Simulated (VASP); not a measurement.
# GaN (I4mm) in VASP: single point with r2SCAN

Aim: the single point of GaN with r2SCAN.

Program: VASP 6.6.1. These are calculated values, not measurements. Logs are shortened: lines on timing, memory, paths and dates and some standing lists are left out, and cuts for length are marked.

**1. The cell of the first run**

The structure is tetragonal, space group I4mm (No. 107). The conventional cell has a = 3.020 Å, b = 3.020 Å, c = 4.270 Å, α = 90.00°, β = 90.00°, γ = 90.00°. Within 2.7 Å of Ga (site symmetry 4mm) lie 6 N at 2.01 to 2.26 Å. N (site symmetry 4mm) has 6 Ga at 2.01 to 2.26 Å within 2.7 Å.

**2. Single point, r2SCAN**

File POSCAR:

```
GaN
1.0
    0.0000000000      2.1352350000      2.1352350000
    2.1352350000      0.0000000000      2.1352350000
    2.1352350000      2.1352350000      0.0000000000
Ga N
1 1
Direct
   -0.0292707828     -0.0292707828      0.0292707828
    0.5000000000      0.5000000000      0.5000000000
```

File INCAR.step1:

```
SYSTEM = GaN
PREC = Accurate ; ENCUT = 1460
ISMEAR = 0 ; SIGMA = 0.05
LREAL = .False. ; LASPH = .True.
NELM = 120 ; NBANDS = 16
GGA = PE ; ALGO = Normal
EDIFF = 1E-5 ; LWAVE = .True.
LCHARG = .False. ; GGA_COMPAT = .False.
```

File INCAR.step2:

```
SYSTEM = GaN
PREC = Accurate ; ENCUT = 1460
EDIFF = 1E-6 ; ISMEAR = 0
SIGMA = 0.05 ; LREAL = .False.
LASPH = .True. ; NELM = 120
ALGO = Normal ; ISIF = 2
LWAVE = .False. ; LCHARG = .True.
METAGGA = R2SCAN ; LMIXTAU = .True.
LELF = .True. ; LVHAR = .True.
NBANDS = 16 ; ISTART = 1
GGA_COMPAT = .False.
```

File KPOINTS:

```
Automatic mesh
0
Gamma
  12 12 12
  0 0 0
```

Potentials or basis: VASP PAW PBE potentials, release 64 (Ga_d, N_h).

On the command line:

```console
cat potpaw_PBE.64/Ga_d/POTCAR potpaw_PBE.64/N_h/POTCAR > POTCAR
cp INCAR.step1 INCAR
mpirun -np 1 vasp_std > vasp.out
cp INCAR.step2 INCAR
mpirun -np 1 vasp_std > vasp.out
```

OUTCAR:

```text
SYSTEM = GaN
   PREC = Accurate
   ENCUT = 1460
   EDIFF = 1E-6
   ISMEAR = 0
   LREAL = .False.
   LASPH = .True.
   NELM = 120
   ISIF = 2
   METAGGA = R2SCAN
   ISTART = 1

 ion  position               nearest neighbor table
   1  0.971  0.971  0.029-   2 2.01   2 2.14   2 2.14   2 2.14   2 2.14
   2  0.500  0.500  0.500-   1 2.01   1 2.14   1 2.14   1 2.14   1 2.14

  LATTYP: Found a face centered cubic cell.
 ALAT       =     4.2704700000

  Lattice vectors:

 A1 = (   0.0000000000,   2.1352350000,   2.1352350000)
 A2 = (   2.1352350000,   0.0000000000,   2.1352350000)
 A3 = (   2.1352350000,   2.1352350000,   0.0000000000)

Analysis of symmetry for initial positions (statically):
=====================================================================
 Subroutine PRICEL returns:
 Original cell was already a primitive cell.

 Routine SETGRP: Setting up the symmetry group for a
 face centered cubic supercell.

 Subroutine GETGRP returns: Found  8 space group operations
 (whereof  8 operations were pure point group operations)
 out of a pool of 48 trial point group operations.

The static configuration has the point symmetry C_4v.

Analysis of symmetry for dynamics (positions and initial velocities):
=====================================================================
 Subroutine PRICEL returns:
 Original cell was already a primitive cell.

 Routine SETGRP: Setting up the symmetry group for a
 face centered cubic supercell.

 Subroutine GETGRP returns: Found  8 space group operations
 (whereof  8 operations were pure point group operations)
 out of a pool of 48 trial point group operations.

The dynamic configuration has the point symmetry C_4v.

 Subroutine INISYM returns: Found  8 space group operations
 (whereof  8 operations are pure point group operations),
 and found     1 'primitive' translations

----------------------------------------------------------------------------------------

                                     Primitive cell

  volume of cell :      19.4700

  direct lattice vectors                    reciprocal lattice vectors
     0.000000000  2.135235000  2.135235000    -0.234166263  0.234166263  0.234166263
     2.135235000  0.000000000  2.135235000     0.234166263 -0.234166263  0.234166263
     2.135235000  2.135235000  0.000000000     0.234166263  0.234166263 -0.234166263

  length of vectors
     3.019678296  3.019678296  3.019678296     0.405587864  0.405587864  0.405587864

  position of ions in fractional coordinates (direct lattice)
     0.970729217  0.970729217  0.029270783
     0.500000000  0.500000000  0.500000000

  ion indices of the primitive-cell ions
   primitive index   ion index
                 1           1
                 2           2

----------------------------------------------------------------------------------------

 KPOINTS: Automatic mesh

Automatic generation of k-mesh.
 Grid dimensions read from file:
 generate k-points for:   12   12   12

 Generating k-lattice:

  Cartesian coordinates                     Fractional coordinates (reciprocal lattice)
    -0.019513855  0.019513855  0.019513855     0.083333333  0.000000000  0.000000000
     0.019513855 -0.019513855  0.019513855     0.000000000  0.083333333  0.000000000
     0.019513855  0.019513855 -0.019513855     0.000000000  0.000000000  0.083333333

  Length of vectors
     0.033798989  0.033798989  0.033798989

  Shift w.r.t. Gamma in fractional coordinates (k-lattice)
     0.000000000  0.000000000  0.000000000

 Subroutine IBZKPT returns following result:
 ===========================================

 Found    163 irreducible k-points:

 Following reciprocal coordinates:
            Coordinates               Weight
  0.000000  0.000000  0.000000      1.000000
  0.083333  0.000000  0.000000      8.000000
  0.166667  0.000000  0.000000      8.000000
  0.250000  0.000000  0.000000      8.000000
  0.333333  0.000000  0.000000      8.000000
  0.416667  0.000000  0.000000      8.000000
[... 16 lines left out ...]
  0.000000 -0.333333  0.083333     16.000000
 -0.250000  0.083333  0.000000      8.000000
 [... further k-points ...]
   k-points           NKPTS =    163   k-points in BZ     NKDIM =    163   number of bands    NBANDS=     16
   number of dos      NEDOS =    301   number of ions     NIONS =      2
   total plane-waves  NPLWV =  64000
   dimension x,y,z NGX =    40 NGY =   40 NGZ =   40
   dimension x,y,z NGXF=    80 NGYF=   80 NGZF=   80
   ions per type =               1   1
   NGX,Y,Z   is equivalent  to a cutoff of  22.02, 22.02, 22.02 a.u.
   NGXF,Y,Z  is equivalent  to a cutoff of  44.04, 44.04, 44.04 a.u.
 SYSTEM =  GaN
   PREC   = accura    normal or accurate (medium, high low for compatibility)
   ISTART =      1    job   : 0-new  1-cont  2-samecut
   ICHARG =      0    charge: 1-file 2-atom 10-const
   ISPIN  =      1    spin polarized calculation?
   LNONCOLLINEAR =      F non collinear calculations
   LSORBIT =      F    spin-orbit coupling
   LASPH  =      T    aspherical Exc in radial PAW
   ENCUT  = 1460.0 eV 107.31 Ry   10.36 a.u.   9.41  9.41  9.41*2*pi/ulx,y,z
   NELM   =    120;   NELMIN=  2; NELMDL=  0     # of ELM steps
   EDIFF  = 0.1E-05   stopping-criterion for ELM
   LREAL  =      F    real-space projection
   EDIFFG = 0.1E-04   stopping-criterion for IOM
   NSW    =      0    number of steps for IOM
   IBRION =     -1    ionic relax: 0-MD 1-quasi-New 2-CG
   NFREE  =      0    steps in history (QN), initial steepest desc. (CG)
   ISIF   =      2    stress and relaxation
   ISYM   =      2    0-nonsym 1-usesym 2-fastsym
   POTIM  = 0.5000    time-step for ionic-motion
   TEBEG  =    0.0;   TEEND  =   0.0 temperature during run
   PSTRESS=    0.0 pullay stress
   NELECT =      18.0000    total number of electrons
   NUPDOWN=      -1.0000    fix difference up-down
   EMIN   =  10.00;   EMAX   =-10.00  energy-range for DOS
   EFERMI =   0.00;   METHOD = LEGACY
   ISMEAR =     0;   SIGMA  =   0.05  broadening in eV -4-tet -1-fermi 0-gaus
   EFERMI_NEDOS =   21; number of points for ismear=-14 and -15
   IALGO  =     38    algorithm
   IMIX   =      4    mixing-type and parameters
     AMIX     =   0.40;   BMIX     =  1.00
     AMIX_MAG =   1.60;   BMIX_MAG =  1.00
  volume/ion in A,a.u.               =       9.74        65.70
  Fermi-wavevector in a.u.,A,eV,Ry     =   1.594814  3.013761 34.605481  2.543431
  Thomas-Fermi vector in A             =   2.692830
   LORBIT       =      0    0 simple, 1 ext, 2 COOP (PROOUT), +10 PAW based schemes
   METAGGA = R2SCAN    functional components
   LHFCALC =     F    Hartree Fock is set to
   AEXX    =    0.0000 exact exchange contribution
   IVDW    =     0    specifies the selected vdW correction
   LEPSILON=     F    determine dielectric tensor
   LRPA    =     F    only Hartree local field effects (RPA)
 non-spin polarized calculation
 Gauss-broadening in eV      SIGMA  =   0.05
  energy-cutoff  :     1460.00
  volume of cell :       19.47
 maximum number of plane-waves:      2488
 NGX is ok and might be reduce to    40

 number of electron      18.0000000 magnetization

 Free energy of the ion-electron system (eV)
  ---------------------------------------------------
  ext. energy  EPLUGINS =         0.00000000
  ---------------------------------------------------
  free energy    TOTEN  =       -20.94673019 eV

  energy without entropy =      -20.94673019  energy(sigma->0) =      -20.94673019

 E-fermi :   7.9173     XC(G=0): -13.9571

 val. band max:        7.6347868589   @ k =  -0.1667   0.1667   0.0000
 cond. band min:       8.5301933288   @ k =   0.0000   0.5000   0.5000
 fundamental gap:      0.8954064699
 Fermi energy:         7.9172704557

 k-point     1 :       0.0000    0.0000    0.0000
  band No.  band energies     occupation
      1     -10.1532      2.00000
      2      -6.7842      2.00000
      3      -6.7842      2.00000
      4      -6.7786      2.00000
      5      -6.7359      2.00000
      6      -6.7153      2.00000
[... 8 lines left out ...]
     15      24.4517      0.00000
     16      24.4517      0.00000

 k-point     2 :       0.0833    0.0000    0.0000
  band No.  band energies     occupation
      1     -10.0226      2.00000
      2      -6.7903      2.00000
      3      -6.7785      2.00000
      4      -6.7732      2.00000
      5      -6.7408      2.00000
      6      -6.7231      2.00000
[... 8 lines left out ...]
     15      24.2983      0.00000
     16      24.5053      0.00000

 k-point     3 :       0.1667    0.0000    0.0000
  band No.  band energies     occupation
      1      -9.6417      2.00000
      2      -6.8167      2.00000
      3      -6.7928      2.00000
      4      -6.7806      2.00000
      5      -6.7208      2.00000
      6      -6.7143      2.00000
[... 8 lines left out ...]
     15      24.8209      0.00000
     16      24.9044      0.00000

 k-point     4 :       0.2500    0.0000    0.0000
  band No.  band energies     occupation
      1      -9.0491      2.00000
      2      -6.8640      2.00000
      3      -6.8413      2.00000
      4      -6.7927      2.00000
      5      -6.6754      2.00000
      6      -6.6724      2.00000
[... 8 lines left out ...]
     15      26.0693      0.00000
     16      26.1065      0.00000

 k-point     5 :       0.3333    0.0000    0.0000
  band No.  band energies     occupation
      1      -8.3361      2.00000
      2      -6.9120      2.00000
      3      -6.8939      2.00000
      4      -6.7935      2.00000
      5      -6.6271      2.00000
      6      -6.6257      2.00000
[... 8 lines left out ...]
     15      27.8171      0.00000
     16      27.8434      0.00000

 k-point     6 :       0.4167    0.0000    0.0000
  band No.  band energies     occupation
      1      -7.7055      2.00000
      2      -6.9412      2.00000
      3      -6.9327      2.00000
      4      -6.7652      2.00000
      5      -6.5907      2.00000
      6      -6.5885      2.00000
[... 8 lines left out ...]
     15      29.8996      0.00000
     16      29.9232      0.00000

 k-point     7 :       0.5000    0.0000    0.0000
  band No.  band energies     occupation
      1      -7.4588      2.00000
      2      -6.9471      2.00000
      3      -6.9469      2.00000
      4      -6.7267      2.00000
      5      -6.5778      2.00000
      6      -6.5706      2.00000
[... 8 lines left out ...]
     15      31.4808      0.00000
     16      31.5153      0.00000

 k-point     8 :       0.0833    0.0833    0.0000
  band No.  band energies     occupation
      1      -9.9806      2.00000
      2      -6.7890      2.00000
      3      -6.7706      2.00000
      4      -6.7706      2.00000
      5      -6.7674      2.00000
      6      -6.7085      2.00000
[... 8 lines left out ...]
     15      25.8051      0.00000
     16      25.8051      0.00000

 k-point     9 :       0.0000    0.0833    0.0833
  band No.  band energies     occupation
      1      -9.9820      2.00000
      2      -6.7955      2.00000
      3      -6.7772      2.00000
      4      -6.7646      2.00000
      5      -6.7445      2.00000
      6      -6.7219      2.00000
[... 8 lines left out ...]
     15      25.6961      0.00000
     16      25.7456      0.00000
[... 172 lines left out ...]
 k-point    19 :       0.0000    0.5000    0.0833
  band No.  band energies     occupation
      1      -7.6622      2.00000
      2      -6.9424      2.00000
      3      -6.9220      2.00000
      4      -6.7034      2.00000
      5      -6.5787      2.00000
      6      -6.3305      2.00000
[... 8 lines left out ...]
     15      29.6633      0.00000
     16      31.5591      0.00000

 k-point    20 :      -0.4167    0.0833    0.0000
  band No.  band energies     occupation
      1      -7.7163      2.00000
      2      -6.9317      2.00000
      3      -6.9263      2.00000
      4      -6.7123      2.00000
      5      -6.5915      2.00000
      6      -6.3651      2.00000
[... 8 lines left out ...]
     15      29.5413      0.00000
     16      30.4470      0.00000

 k-point    21 :       0.0000   -0.4167    0.0833
  band No.  band energies     occupation
      1      -7.7055      2.00000
      2      -6.9413      2.00000
      3      -6.9257      2.00000
      4      -6.7127      2.00000
      5      -6.5938      2.00000
      6      -6.3675      2.00000
[... 8 lines left out ...]
     15      29.5639      0.00000
     16      30.4148      0.00000

 k-point    22 :      -0.3333    0.0833    0.0000
  band No.  band energies     occupation
      1      -8.1253      2.00000
      2      -6.9111      2.00000
      3      -6.9063      2.00000
      4      -6.7603      2.00000
      5      -6.6293      2.00000
      6      -6.4994      2.00000
[... 8 lines left out ...]
     15      27.3465      0.00000
     16      29.7374      0.00000

 k-point    23 :       0.0000   -0.3333    0.0833
  band No.  band energies     occupation
      1      -8.1161      2.00000
      2      -6.9162      2.00000
      3      -6.9053      2.00000
      4      -6.7625      2.00000
      5      -6.6310      2.00000
      6      -6.5040      2.00000
[... 8 lines left out ...]
     15      27.3850      0.00000
     16      29.6539      0.00000

 k-point    24 :      -0.2500    0.0833    0.0000
  band No.  band energies     occupation
      1      -8.7605      2.00000
      2      -6.8694      2.00000
      3      -6.8686      2.00000
      4      -6.7871      2.00000
      5      -6.6785      2.00000
      6      -6.5907      2.00000
[... 8 lines left out ...]
     15      25.5054      0.00000
     16      28.1811      0.00000

 [... further k-points ...]
[... 5 lines left out ...]
  --------------------------------------------------------------------------------------
  -------------------------------------------------------------------------------------
  Total       -0.9848872     -0.9848872     -0.1348865      0.0000000      0.0000000     -0.0000000
  in kB      -81.0457136    -81.0457136    -11.0997184      0.0000000      0.0000000     -0.0000000
  external PRESSURE =     -57.7303819 kB  Pullay stress =       0.0000000 kB

 VOLUME and BASIS-vectors are now :
 -----------------------------------------------------------------------------
  energy-cutoff  :     1460.00
  volume of cell :       19.47
      direct lattice vectors                 reciprocal lattice vectors
     0.000000000  2.135235000  2.135235000    -0.234166263  0.234166263  0.234166263
     2.135235000  0.000000000  2.135235000     0.234166263 -0.234166263  0.234166263
     2.135235000  2.135235000  0.000000000     0.234166263  0.234166263 -0.234166263

 POSITION                                       TOTAL-FORCE (eV/Angst)
 -----------------------------------------------------------------------------------
      2.13524      2.13524      4.14547         0.000000      0.000000      0.335715
      2.13524      2.13524      2.13524         0.000000      0.000000     -0.335715
 -----------------------------------------------------------------------------------
    total drift:                               -0.000000     -0.000000     -0.001560

  FREE ENERGIE OF THE ION-ELECTRON SYSTEM (eV)
  ---------------------------------------------------
  free  energy   TOTEN  =       -20.9467301881 eV

  energy  without entropy=      -20.9467301881  energy(sigma->0) =      -20.94673019
```

Wall time 10 min (1 thread of Intel Xeon Platinum 8488C (Sapphire Rapids), shared host); peak memory 0.44 GiB.

Results:

```
Free energy            : -20.9467 eV
Pressure               : -5.8 GPa
Largest force          : 0.336 eV/Å
Band gap on the k mesh : 0.90 eV (least direct gap 2.87 eV)
```

Forces on the atoms (eV/Å):
```
Ga   0.000  0.000  0.336
N    0.000  0.000 -0.336
```

Stress tensor (GPa, compression positive):
```
-8.10  0.00  0.00
 0.00 -8.10  0.00
 0.00  0.00 -1.11
```

Caveat: the cell differs from its parent crystal (all Ga atoms moved +0.125 Å, as atom 1 towards its neighbour atom 2 (N) at 2.135 Å); the stress differs along the axes, from -8 to -1 GPa; the PAW data sets were made with another functional, which shifts forces and pressure a little. A k mesh can miss the band edges.
